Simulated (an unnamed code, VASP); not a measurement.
**Mg2O: VASP beside the unnamed code**

File INCAR:

```
PREC = Accurate
ENCUT = 600
EDIFF = 1E-6
ISMEAR = 0
SIGMA = 0.1
LREAL = False
LASPH = True
NELM = 120
ALGO = Normal
ISIF = 2
LWAVE = False
LCHARG = False
GGA = PE
NBANDS = 12
GGA_COMPAT = False
```

KPOINTS

```
regular mesh
0
Gamma
  6 6 4
```

POSCAR

```
Mg2O
1.0
    3.1855493655      0.0000000000      0.0000000000
    0.0000000000      3.1855493655      0.0000000000
    0.0000000000      0.0000000000      4.8602841281
Mg O
2 1
Direct
    0.0000000000      0.5000000000      0.2495518894
    0.5000000000      0.0000000000      0.7504481106
    0.5000000000      0.5000000000      0.5000000000
```

Input for the unnamed code:

```yaml
crystal:
  lattice:
    - [3.1855493655, 0.0, 0.0]
    - [0.0, 3.1855493655, 0.0]
    - [0.0, 0.0, 4.8602841281]
  atoms:
    - { symbol: Mg, position: [0.0, 0.5, 0.2495518894] }
    - { symbol: Mg, position: [0.5, 0.0, 0.7504481106] }
    - { symbol: O, position: [0.5, 0.5, 0.5] }
basis:
  ecutwfc: 420
kpoints:
  mp_grid: { grid: [6, 6, 4] }
hamiltonian:
  xc: pbe
scf:
  occupations: { method: gaussian, width: 0.1 }
  lower_state_search: "off"
output:
  forces: true
  stress: true
  eigenvalues: true
```

Alike in both runs: task single point; functional PBE; k mesh 6 × 6 × 4; occupations gaussian, width 0.1 eV; no spin polarisation.

|  | VASP | unnamed code |
| --- | --- | --- |
| version | VASP 6.6.1 | unnamed code |
| potentials or method | VASP PAW PBE potentials, release 64 (Mg, O) | scalar-relativistic, plane waves, PAW |
| plane-wave cutoff (eV) | 600 | 420 |
| valence electrons in the cell | 10 | 26 |

|  | VASP | unnamed code | unnamed code less VASP |
| --- | --- | --- | --- |
| gap on the k mesh at the Fermi level (eV) | none | none | - |
| pressure (GPa) | 0.1 | 0.4 | +0.35 |
| traceless stress, the component that is largest in VASP (GPa) | -0.30 | -0.27 | +0.037 |
| rms of the force components (eV/Å) | 0.091 | 0.095 | +0.0038 |

Atom by atom the forces differ by 0.004 eV/Å (rms over components). A gap of «none» marks a metal or a gap that the smearing closes. VASP's potentials hold 10 valence electrons a cell and the unnamed code's 26, so a difference there can come from the potentials and not from the codes.

Time and hardware:

- unnamed code: 4.1 s of wall time on 1 thread of an Intel Xeon at 2.5 GHz (Skylake/Cascade Lake), started by `dft run input.yaml --threads 1 --pin off --max-ram 2560MiB --backend cpu --events-out ev --progress --plain --runs-dir out`.

Each run was timed once on a host shared with other jobs, which can slow it. A time includes anything else that the run computed. The unnamed code was a development build.
